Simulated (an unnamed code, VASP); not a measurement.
# Two plane-wave programs on TlCl

The input INCAR:

```
ALGO = Normal
EDIFF = 1E-6
ENCUT = 500
GGA_COMPAT = F
ISIF = 2
ISMEAR = 0
LASPH = T
LCHARG = T
LELF = T
LREAL = F
LVHAR = T
LWAVE = F
NBANDS = 17
NELM = 120
PREC = Accurate
SIGMA = 0.05
```

KPOINTS

```
k-points
0
Gamma
  8 8 8
```

Contents of POSCAR:

```
TlCl
1.0
   -1.3521265931      2.7042531862      2.7042531862
    2.7042531862     -1.3521265931      2.7042531862
    2.7042531862      2.7042531862     -1.3521265931
Tl Cl
1 1
Direct
    0.0000000000      0.0000000000      0.0000000000
    0.5000000000      0.5000000000      0.5000000000
```

Input for the unnamed code:

```yaml
crystal:
  lattice:
    - [-1.3521265931, 2.7042531862, 2.7042531862]
    - [2.7042531862, -1.3521265931, 2.7042531862]
    - [2.7042531862, 2.7042531862, -1.3521265931]
  atoms:
    - { symbol: Tl, position: [0.0, 0.0, 0.0] }
    - { symbol: Cl, position: [0.5, 0.5, 0.5] }
basis:
  ecutwfc: 420
kpoints:
  mp_grid: { grid: [8, 8, 8] }
hamiltonian:
  xc: lda
scf:
  occupations: { method: gaussian, width: 0.05 }
output:
  forces: true
  stress: true
  eigenvalues: true
```

Alike in both runs: task single point; functional LDA; k mesh 8 × 8 × 8; occupations gaussian, width 0.05 eV; no spin polarisation.

|  | VASP | unnamed code |
| --- | --- | --- |
| version | VASP 6.6.1 | unnamed code |
| potentials or method | VASP PAW LDA potentials, release 64 (Tl_d, Cl) | scalar-relativistic, plane waves, PAW |
| plane-wave cutoff (eV) | 500 | 420 |
| valence electrons in the cell | 20 | 20 |

```tsv
	VASP	unnamed code	unnamed code less VASP
gap on the k mesh at the Fermi level (eV)	2.18	2.20	+0.016
least direct gap on the mesh (eV)	2.18	2.20	+0.016
pressure (GPa)	-5.2	-5.1	+0.05
```

LDA's correlation is that of Perdew and Zunger in VASP and of Perdew and Wang (1992) in the unnamed code.

Spin-orbit coupling is off throughout.
